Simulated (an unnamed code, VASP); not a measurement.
One calculation of Si7B, two programs

INCAR

```
SYSTEM = Si7B
PREC     = Accurate       ! precision mode
ENCUT    = 500            ! plane-wave cutoff, eV
EDIFF    = 1E-7           ! SCF threshold, eV
ISMEAR   = 0              ! smearing method
SIGMA    = 0.2            ! smearing width, eV
LREAL    = .False.        ! projectors in reciprocal space
LASPH    = .True.         ! aspherical terms in the spheres
NELM     = 120            ! most SCF steps
ALGO     = Normal         ! electronic algorithm
ISIF     = 3              ! what is computed and relaxed
LWAVE    = .False.        ! write WAVECAR
LCHARG   = .False.        ! write CHGCAR
GGA      = PE             ! functional
IBRION   = 2              ! ionic algorithm
NSW      = 36             ! ionic steps
EDIFFG   = -0.08          ! ionic threshold
GGA_COMPAT= .False.      
NELMIN   = 4
```

The input KPOINTS:

```
Automatic mesh
0
Gamma
  4 4 4
  0 0 0
```

Contents of POSCAR:

```
Si7B
1.0
    0.0000000000      4.1221645000      4.1221645000
    4.1221645000      0.0000000000      4.1221645000
    4.1221645000      4.1221645000      0.0000000000
Si B
7 1
Direct
    0.5000000000      0.0000000000      0.0000000000
    0.0000000000      0.5000000000      0.5000000000
    0.0000000000      0.5000000000      0.0000000000
    0.5000000000      0.0000000000      0.5000000000
    0.0000000000      0.0000000000      0.5000000000
    0.5000000000      0.5000000000      0.0000000000
    0.0000000000      0.0000000000      0.0000000000
    0.5000000000      0.5000000000      0.5000000000
```

Input for the unnamed code:

```yaml
crystal:
  lattice:
    - [0.0, 4.1221645, 4.1221645]
    - [4.1221645, 0.0, 4.1221645]
    - [4.1221645, 4.1221645, 0.0]
  atoms:
    - { symbol: Si, position: [0.5, 0.0, 0.0] }
    - { symbol: Si, position: [0.0, 0.5, 0.5] }
    - { symbol: Si, position: [0.0, 0.5, 0.0] }
    - { symbol: Si, position: [0.5, 0.0, 0.5] }
    - { symbol: Si, position: [0.0, 0.0, 0.5] }
    - { symbol: Si, position: [0.5, 0.5, 0.0] }
    - { symbol: Si, position: [0.0, 0.0, 0.0] }
    - { symbol: B, position: [0.5, 0.5, 0.5] }
basis:
  ecutwfc: 420
kpoints:
  mp_grid: { grid: [4, 4, 4] }
hamiltonian:
  xc: pbe
scf:
  occupations: { method: gaussian, width: 0.2 }
  lower_state_search: "off"
output:
  forces: true
  stress: true
  eigenvalues: true
relax:
  adjacent_minimum: "off"
  f_tol: 0.08
  max_steps: 16
  cell: { stress_tol: 0.8 }
```

Alike in both runs: task relaxation of cell and atoms; functional PBE; k mesh 4 × 4 × 4; occupations gaussian, width 0.2 eV; no spin polarisation.

|  | VASP | unnamed code |
| --- | --- | --- |
| version | VASP 6.6.1 | unnamed code |
| potentials or method | VASP PAW PBE potentials, release 64 (Si, B) | scalar-relativistic, plane waves, PAW |
| plane-wave cutoff (eV) | 500 | 420 |
| valence electrons in the cell | 31 | 31 |

The unnamed code gave:

| Quantity | Value |
| --- | --- |
| gap on the k mesh at the Fermi level, each at its own relaxed structure (eV) | none |
| relaxed volume (Å³/atom) | 13.23 |
| relaxed length of the cell vector where the two differ most in proportion (Å) | 5.309 |

**Question.** Which values does VASP return?

**Answer.** gap on the k mesh at the Fermi level, each at its own relaxed structure (eV): none; relaxed volume (Å³/atom): 13.30; relaxed length of the cell vector where the two differ most in proportion (Å): 5.318.

A gap of «none» marks a metal or a gap that the smearing closes.

Noted on VASP's run: the volume moved by over 15 %; the highest band is partly filled, so the run has too few bands.

Run times:

|  | unnamed code | VASP |
| --- | --- | --- |
| wall time | 4.2 s | not given |
| run on | 1 thread | 1 core |
| processor | AMD EPYC 9R45 (Zen 5) | Intel Xeon 8481C |
| launch command | `dft run input.yaml --threads 1 --pin off --max-ram 2560MiB --backend cpu --events-out ev --progress --plain --runs-dir out` | `mpirun -np 1 vasp_std > vasp.out` |

Each run was timed once on a shared host, so it is rough. The unnamed code's time covers its whole relaxation, of 5 steps. The unnamed code was a development build.
